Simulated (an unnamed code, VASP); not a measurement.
Be in VASP and in the unnamed code

The input INCAR:

```
ALGO     = Normal         # electronic algorithm
EDIFF    = 1E-7           # SCF threshold, eV
EDIFFG   = -0.01          # ionic threshold
ENCUT    = 600            # plane-wave cutoff, eV
GGA      = PS             # functional
GGA_COMPAT= F            
IBRION   = 2              # ionic algorithm
ISIF     = 3              # what is computed and relaxed
ISMEAR   = 0              # smearing method
LASPH    = T              # aspherical terms in the spheres
LCHARG   = F              # write CHGCAR
LREAL    = F              # projectors in reciprocal space
LWAVE    = F              # write WAVECAR
NELM     = 120            # most SCF steps
NELMIN   = 4            
NSW      = 100            # ionic steps
PREC     = Accurate       # precision mode
SIGMA    = 0.02           # smearing width, eV
```

Contents of KPOINTS:

```
k-points
0
Gamma
  20 20 20
```

The input POSCAR:

```
Be
1.0
    0.0000000000      1.5744537579      1.5744537579
    1.5744537579      0.0000000000      1.5744537579
    1.5744537579      1.5744537579      0.0000000000
Be
1
Direct
    0.5000000000      0.5000000000      0.5000000000
```

Input for the unnamed code:

```yaml
crystal:
  lattice:
    - [0.0, 1.5744537579, 1.5744537579]
    - [1.5744537579, 0.0, 1.5744537579]
    - [1.5744537579, 1.5744537579, 0.0]
  atoms:
    - { symbol: Be, position: [0.5, 0.5, 0.5] }
basis:
  ecutwfc: 420
kpoints:
  mp_grid: { grid: [20, 20, 20] }
hamiltonian:
  xc: pbesol
scf:
  occupations: { method: gaussian, width: 0.02 }
output:
  forces: true
  stress: true
  eigenvalues: true
relax:
  adjacent_minimum: "off"
  f_tol: 0.01
  max_steps: 80
  cell: { stress_tol: 0.05 }
```

Change from the starting cell: the structure that the rattled black phosphorus type (Cmce, No. 64) fell into.

Alike in both runs: task relaxation of cell and atoms; functional PBEsol; k mesh 20 × 20 × 20; occupations gaussian, width 0.02 eV; no spin polarisation.

|  | VASP | unnamed code |
| --- | --- | --- |
| version | VASP 6.6.1 | unnamed code |
| potentials or method | VASP PAW PBE potentials, release 64 (Be) | scalar-relativistic, plane waves, PAW |
| plane-wave cutoff (eV) | 600 | 420 |
| valence electrons in the cell | 2 | 2 |

The unnamed code gave:

| Quantity | Value |
| --- | --- |
| gap on the k mesh at the Fermi level, each at its own relaxed structure (eV) | none |
| relaxed volume (Å³/atom) | 7.79 |
| relaxed length of the cell vector where the two differ most in proportion (Å) | 2.225 |

Question: Which values does VASP return?

Answer: gap on the k mesh at the Fermi level, each at its own relaxed structure (eV): none; relaxed volume (Å³/atom): 7.81; relaxed length of the cell vector where the two differ most in proportion (Å): 2.227.

VASP's potentials were made for PBE, not for PBEsol. A gap of «none» marks a metal or a gap that the smearing closes.

Noted on VASP's run: the relaxation stopped at its first step, so nothing moved.
